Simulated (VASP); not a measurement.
## KZr2: single point with PBE

The system is KZr2.

```
K Zr
1.0
     0.00000    4.50309    4.50309
     4.50309    0.00000    4.50309
     4.50309    4.50309    0.00000
K Zr
2 4
Direct
  0.00000 0.00000 0.00000
  0.25000 0.25000 0.25000
  0.62500 0.62500 0.62500
  0.12500 0.62500 0.62500
  0.62500 0.62500 0.12500
  0.62500 0.12500 0.62500
```

```yaml
Program: VASP 6.6.1
Task: single point
Functional: PBE
Potentials_or_basis: VASP PAW PBE potentials, release 64 (K_sv, Zr_sv)
Cutoff: 520 eV
k_mesh: 4 × 4 × 4
Occupations: gaussian, width 0.1 eV
Spin: no spin polarisation
Dipole_correction: no
Further_INCAR_settings: ALGO = Normal; EDIFF = 1e-06; NBANDS = 42
```

| Property | Result |
| --- | --- |
| Pressure | 0.1 GPa |
| Band gap on the k mesh | zero (bands 33 and 34 overlap by 0.51 eV) |

Levels at points of the mesh, in eV from the Fermi level:
```tsv
k point	band 30	band 31	band 32	band 33	band 34	band 35	band 36	band 37	band 38	band 39
(0.00, 0.00, 0.00)	-0.62	-0.62	-0.62	-0.32	-0.32	1.70	1.70	1.70	2.07	2.30
(0.50, 0.00, 0.00)	-0.85	-0.02	-0.02	0.17	0.32	0.46	0.46	0.58	0.58	0.66
(0.50, 0.50, 0.00)	-0.38	-0.36	-0.36	-0.34	-0.34	0.27	0.27	0.75	0.75	0.89
```

It took 46 s on 1 thread of Oxide Virtual Turin-like Processor, on a shared host, peak memory 0.29 GiB.
